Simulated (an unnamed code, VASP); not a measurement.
PbF2: VASP beside the unnamed code

```xyz
3
Lattice="0.0000 2.9579 2.9579 2.9579 0.0000 2.9579 2.9579 2.9579 0.0000" Properties=species:S:1:pos:R:3 pbc="T T T"
Pb    0.0000    0.0000    0.0000
F     4.4369    4.4369    4.4369
F     1.4790    1.4790    1.4790
```

Alike in both runs: task relaxation of cell and atoms; functional PBEsol; k mesh 8 × 8 × 8; occupations gaussian, width 0.02 eV; no spin polarisation.

|  | VASP | unnamed code |
| --- | --- | --- |
| version | VASP 6.6.1 | unnamed code |
| potentials or method | VASP PAW PBE potentials, release 64 (Pb_d, F) | scalar-relativistic, plane waves, PAW |
| plane-wave cutoff (eV) | 600 | 420 |
| valence electrons in the cell | 28 | 28 |

```csv
,VASP,unnamed code,unnamed code less VASP
"gap on the k mesh at the Fermi level, each at its own relaxed structure (eV)",4.30,4.31,+0.013
relaxed volume (Å³/atom),17.05,17.10,+0.052
relaxed length of the cell vector where the two differ most in proportion (Å),4.167,4.171,+0.0043
```

VASP's potentials were made for PBE, not for PBEsol, and the unnamed code warns of the same on its side.

Neither program's run includes spin-orbit coupling.

Time and hardware:

- unnamed code: 11 s of wall time on 2 threads of an Arm Neoverse N1, started by `dft run input.yaml --threads 2 --pin off --max-ram 5120MiB --backend cpu --events-out ev --progress --plain --runs-dir out`.

Each run was timed once on a shared host, so it is rough. The unnamed code's time covers its whole relaxation, of 6 steps. The unnamed code was a development build.
